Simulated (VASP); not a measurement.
Wanted: the native input for a VASP 6.6.1 run.

```yaml
Task: single point
Functional: PBE
Dispersion: D3(BJ)
Potentials_or_basis: VASP PAW PBE potentials, release 64 (In_d, Sb)
Cutoff: 400 eV
k_mesh: 6 × 6 × 1
Occupations: gaussian, width 0.05 eV
Spin: no spin polarisation
Dipole_correction: yes
Further_INCAR_settings: ALGO = Normal; EDIFF = 1e-06; NBANDS = 26; NELMDL = -8
```

The structure of InSb lies in POSCAR:

```
InSb
1.0
    4.6453219063      0.0000000000      0.0000000000
   -2.3226609532      4.0229667796      0.0000000000
    0.0000000000      0.0000000000     19.0491162848
In Sb
2 2
Direct
    0.3333333333      0.6666666667      0.2768925374
    1.1111111111      1.2222222222      0.5275371379
    0.6666666667      0.3333333333      0.2362314310
    0.7777777778      1.5555555556      0.4868760316
```

This cell differs from its parent crystal: layers slid over each other.

One way to write it, as run:

INCAR

```
SYSTEM = InSb
  PREC = Accurate
  ENCUT = 400
  EDIFF = 1E-6
  ISMEAR = 0
  SIGMA = 0.05
  LREAL = .False.
  LASPH = .True.
  NELM = 120
  ALGO = Normal
  ISIF = 2
  LWAVE = .False.
  LCHARG = .False.
  LDIPOL = .True.
  IDIPOL = 3
  DIPOL = 0.5 0.5 0.382
  GGA = PE
  IVDW = 12
  NBANDS = 26
  GGA_COMPAT = .False.
  NELMDL = -8
```

KPOINTS

```
Automatic mesh
0
Gamma
  6 6 1
  0 0 0
```

Potentials or basis: VASP PAW PBE potentials, release 64 (In_d, Sb).

Command:

```console
$ cat potpaw_PBE.64/In_d/POTCAR potpaw_PBE.64/Sb/POTCAR > POTCAR
$ mpirun -np 1 vasp_std > vasp.out
```

Results of the run:

* Largest force: 0.170 eV/Å
* Band gap on the k mesh: 0.22 eV (least direct gap 0.26 eV)
* Dispersion energy per atom: -0.189 eV

Caveat: the cell differs from its parent crystal (layers slid over each other); semilocal functionals underestimate gaps, and a narrow one can read as zero; spin-orbit coupling is left out, which moves the levels of the heavy elements.

Wall time 3.9 min on 1 thread of Intel(R) Xeon(R) Processor (Emerald Rapids) (shared host), peak memory 0.37 GiB.
